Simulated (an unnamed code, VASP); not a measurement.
Two plane-wave programs on Mg2Zn3O5

Contents of INCAR:

```
  ALGO = Normal
  EDIFF = 1E-6
  ENCUT = 520
  GGA = PE
  ISIF = 2
  ISMEAR = 0
  LASPH = True
  LCHARG = False
  LREAL = False
  LWAVE = False
  NBANDS = 46
  NELM = 80
  PREC = Accurate
  SIGMA = 0.1
```

File KPOINTS:

```
k-points
0
Gamma
  6 6 6
```

File POSCAR:

```
Mg2Zn3O5
1.0
    1.6335155400      0.9431106400     13.3375985600
   -1.6335155400      0.9431106400     13.3375985600
    0.0000000000     -1.8862212800     13.3375985600
Mg Zn O
2 3 5
Direct
    0.9000000000      0.9000000000      0.9000000000
    0.1000000000      0.1000000000      0.1000000000
    0.3000000000      0.3000000000      0.3000000000
    0.5000000000      0.5000000000      0.5000000000
    0.7000000000      0.7000000000      0.7000000000
    0.6000000000      0.6000000000      0.6000000000
    0.2000000000      0.2000000000      0.2000000000
    0.8000000000      0.8000000000      0.8000000000
    0.4000000000      0.4000000000      0.4000000000
    0.0000000000      0.0000000000      0.0000000000
```

Input for the unnamed code:

```yaml
crystal:
  lattice:
    - [1.63351554, 0.94311064, 13.33759856]
    - [-1.63351554, 0.94311064, 13.33759856]
    - [0.0, -1.88622128, 13.33759856]
  atoms:
    - { symbol: Mg, position: [0.9, 0.9, 0.9] }
    - { symbol: Mg, position: [0.1, 0.1, 0.1] }
    - { symbol: Zn, position: [0.3, 0.3, 0.3] }
    - { symbol: Zn, position: [0.5, 0.5, 0.5] }
    - { symbol: Zn, position: [0.7, 0.7, 0.7] }
    - { symbol: O, position: [0.6, 0.6, 0.6] }
    - { symbol: O, position: [0.2, 0.2, 0.2] }
    - { symbol: O, position: [0.8, 0.8, 0.8] }
    - { symbol: O, position: [0.4, 0.4, 0.4] }
    - { symbol: O, position: [0.0, 0.0, 0.0] }
basis:
  ecutwfc: 420
kpoints:
  mp_grid: { grid: [6, 6, 6] }
hamiltonian:
  xc: pbe
scf:
  occupations: { method: gaussian, width: 0.1 }
  lower_state_search: "off"
output:
  forces: true
  stress: true
  eigenvalues: true
```

Alike in both runs: task single point; functional PBE; k mesh 6 × 6 × 6; occupations gaussian, width 0.1 eV; no spin polarisation.

|  | VASP | unnamed code |
| --- | --- | --- |
| version | VASP 6.6.1 | unnamed code |
| potentials or method | VASP PAW PBE potentials, release 64 (Mg, Zn, O) | scalar-relativistic, plane waves, PAW |
| plane-wave cutoff (eV) | 520 | 420 |
| valence electrons in the cell | 70 | 86 |

The unnamed code gave:

* gap on the k mesh at the Fermi level (eV): 0.84
* least direct gap on the mesh (eV): 0.85
* pressure (GPa): -21.3
* traceless stress, the component that is largest in VASP (GPa): -0.72
* rms of the force components (eV/Å): 0.111

Task: Which values does VASP return?

Result: gap on the k mesh at the Fermi level (eV): 0.82; least direct gap on the mesh (eV): 0.83; pressure (GPa): -21.4; traceless stress, the component that is largest in VASP (GPa): -0.72; rms of the force components (eV/Å): 0.126.

Atom by atom the forces differ by 0.016 eV/Å (rms over components). VASP's potentials hold 70 valence electrons a cell and the unnamed code's 86, so a difference there can come from the potentials and not from the codes.

How long it took:

|  | unnamed code | VASP |
| --- | --- | --- |
| wall time | 8.1 s | not given |
| run on | 4 threads | 1 core |
| processor | Intel Xeon at 2.5 GHz (Skylake/Cascade Lake) | Intel Xeon Platinum 8259CL (Skylake/Cascade Lake) |
| launch command | `dft run input.yaml --threads 4 --pin off --max-ram 8192MiB --backend cpu --events-out ev --progress --plain --runs-dir out` | `mpirun -np 1 vasp_std > vasp.out` |

Each run was timed once on a host shared with other jobs, which can slow it. A time includes anything else that the run computed. The unnamed code was a development build.
